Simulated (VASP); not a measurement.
Be3TeSe2:

```
Be Te Se
1.0
     4.50395    0.00000    0.00000
    -2.25198    3.90054    0.00000
     0.00000    0.00000    7.19786
Be Te Se
3 1 2
Direct
  0.33333 0.66667 0.64700
  0.66667 0.33333 0.35300
  0.00000 0.00000 0.50000
  0.00000 0.00000 0.00000
  0.33333 0.66667 0.25328
  0.66667 0.33333 0.74672
```

The cell was generated, and may not be a known phase.

* Program: VASP 6.6.1
* Task: relaxation of cell and atoms
* Functional: PBE
* Potentials or basis: VASP PAW PBE potentials, release 64 (Be, Te, Se)
* Cutoff: 600 eV
* k mesh: 3 × 3 × 2
* Occupations: gaussian, width 0.15 eV
* Spin: no spin polarisation

At the start: pressure -9.0 GPa; volume 21.08 Å³/atom.

Question: Where does the relaxation end?

Answer: Over 19 steps the energy falls by 543.5 meV/atom and the volume is 20.20 Å³/atom (-4.1 %); space group P-3m1 (No. 164, to 0.1 Å) before and after.

Step by step:
| step | energy change (eV) | largest force (eV/Å) | pressure (GPa) | volume (Å³) |
| --- | --- | --- | --- | --- |
| 1 | 0.0000 | 1.5288 | -8.96 | 126.45 |
| 2 | -1.1746 | 1.6375 | -2.80 | 106.04 |
| 3 | -1.3405 | 1.5957 | 2.96 | 97.24 |
| 4 | -1.6514 | 0.8554 | 2.88 | 97.57 |
| 5 | -1.8527 | 0.1258 | 4.20 | 97.94 |
| 6 | -1.7741 | 2.0742 | 9.52 | 98.42 |
| 7 | -1.8932 | 0.3714 | 5.46 | 98.09 |
| 8 | -2.2186 | 0.1681 | 2.84 | 103.06 |
| 9 | -2.7540 | 0.4901 | -2.12 | 118.00 |
| 10 | -2.7994 | 0.5620 | -2.97 | 123.02 |
| 11 | -2.9744 | 0.6811 | -1.12 | 121.21 |
| 12 | -2.9930 | 0.7373 | -0.32 | 120.44 |
| 13 | -3.0613 | 0.6915 | 0.12 | 119.42 |
| 14 | -3.1613 | 0.7177 | 2.33 | 116.38 |
| 15 | -3.1888 | 0.6624 | 1.99 | 117.11 |
| 16 | -3.2258 | 0.5030 | 1.06 | 119.29 |
| 17 | -3.2531 | 0.1898 | 0.35 | 120.27 |
| 18 | -3.2611 | 0.0929 | -0.29 | 121.27 |
| 19 | -3.2612 | 0.0772 | -0.26 | 121.21 |

Final structure:
```yaml
crystal:
  lattice:
    - [3.76172, 0.00000, 0.00000]
    - [-1.88086, 3.25774, 0.00000]
    - [0.00000, 0.00000, 9.89086]
  atoms:
    - { symbol: Be, position: [0.33333, 0.66667, 0.58325] }
    - { symbol: Be, position: [0.66667, 0.33333, 0.41675] }
    - { symbol: Be, position: [0.00000, 0.00000, 0.50000] }
    - { symbol: Te, position: [0.00000, 0.00000, 0.00000] }
    - { symbol: Se, position: [0.33333, 0.66667, 0.35012] }
    - { symbol: Se, position: [0.66667, 0.33333, 0.64988] }
```

Caveat: the k points lie up to 0.64 Å⁻¹ apart in the final cell; a cell axis changed by over 15 % at a fixed basis, so the end point is rough; this functional lacks dispersion, which binds layers or chains, so the pressure and a relaxed spacing across them are unreliable; the relaxation stopped at a loose force limit of 0.08 eV/Å, so its end isn't a converged minimum.

Cost: the PBE cell relaxation behind this (6 atoms in its input) took 3 min (wall time) on one MPI rank of Intel Xeon 6975P-C (Granite Rapids). The command was `mpirun -np 1 vasp_std > vasp.out`. The host was shared, so the time is rough.
